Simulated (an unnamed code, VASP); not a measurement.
**Two plane-wave programs on Mo**

```
Mo
1.0
    -1.55656    1.55656    1.55656
     1.55656   -1.55656    1.55656
     1.55656    1.55656   -1.55656
Mo
1
Direct
  0.00000 0.00000 0.00000
```

Alike in both runs: task single point; functional LDA; k mesh 14 × 14 × 14; occupations fermi-dirac, width 0.2 eV; no spin polarisation.

|  | VASP | unnamed code |
| --- | --- | --- |
| version | VASP 6.6.1 | unnamed code |
| potentials or method | VASP PAW LDA potentials, release 64 (Mo_sv), cutoff 520 eV | plane waves (420 eV) with PAW, scalar-relativistic |
| valence electrons in the cell | 14 | 14 |

The unnamed code gave:

```
pressure (GPa) : 0.0
```

What did VASP give for the same quantities?

Pressure (GPa): 1.2.

LDA's correlation is that of Perdew and Zunger in VASP and of Perdew and Wang (1992) in the unnamed code.

Run times:

|  | VASP | unnamed code |
| --- | --- | --- |
| wall time | not given | 0.7 s |
| run on | 1 core | 2 threads |
| processor | Intel Xeon 8259CL | Arm Neoverse V1 |
| launch command | `mpirun -np 1 vasp_std > vasp.out` | `dft run input.yaml --threads 2 --pin off --max-ram 5120MiB --backend cpu --events-out ev --progress --plain --runs-dir out` |

Each run was timed once on a shared host, so it is rough. A run may also have computed things that aren't shown. The unnamed code was a development build.
